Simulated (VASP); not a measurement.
Here is a VASP 6.6.1 calculation.

Contents of POSCAR:

```
WC
1.0
    2.9005014360      0.0000000000      0.0000000000
   -1.4502507180      2.5119079273      0.0000000000
    0.0000000000      0.0000000000      2.8290000000
W C
1 1
Direct
   -0.0865212091     -0.0633379210      0.0000000000
    0.6666666667      0.3333333333      0.5000000000
```

INCAR.step1

```
PREC = Accurate
ENCUT = 520
ISMEAR = 0
SIGMA = 0.15
LREAL = F
LASPH = T
NELM = 60
NBANDS = 16
GGA = PE
ALGO = Normal
EDIFF = 1E-4
LWAVE = T
LCHARG = F
```

Contents of INCAR.step2:

```
PREC = Accurate
ENCUT = 520
EDIFF = 1E-7
ISMEAR = 0
SIGMA = 0.15
LREAL = F
LASPH = T
NELM = 60
ALGO = Normal
ISIF = 2
LWAVE = F
LCHARG = T
METAGGA = R2SCAN
LMIXTAU = T
LELF = T
LVHAR = T
NBANDS = 16
ISTART = 1
```

File KPOINTS:

```
Automatic mesh
0
Gamma
  18 18 16
```

Potentials or basis: VASP PAW PBE potentials, release 64 (W_sv, C).

Run with:

```console
$ cat potpaw_PBE.64/W_sv/POTCAR potpaw_PBE.64/C/POTCAR > POTCAR
$ cp INCAR.step1 INCAR
$ mpirun -np 1 vasp_std > vasp.out
$ cp INCAR.step2 INCAR
$ mpirun -np 1 vasp_std > vasp.out
```

(1) Estimate the largest force.

(2) Estimate the band gap on the k mesh.

(3) Estimate the pressure.

Results:

(1) 3.237 eV/Å.

(2) zero (bands 9 and 10 overlap by 1.69 eV).

(3) 13.6 GPa.

Caveat: the cell differs from its parent crystal (atom 1 (W) moved by (-0.225, +0.000) A along [1 1 0] and z); the stress differs along the axes, from 5 to 18 GPa; the PAW data sets were made with another functional, which shifts forces and pressure a little; spin-orbit coupling is left out, which moves the levels of the heavy elements.

Timing: the r2SCAN single point behind this (2 atoms in its input) took 9.8 min (wall time) on one MPI rank of Intel Xeon 6975P-C (Granite Rapids). The host was shared with other jobs.
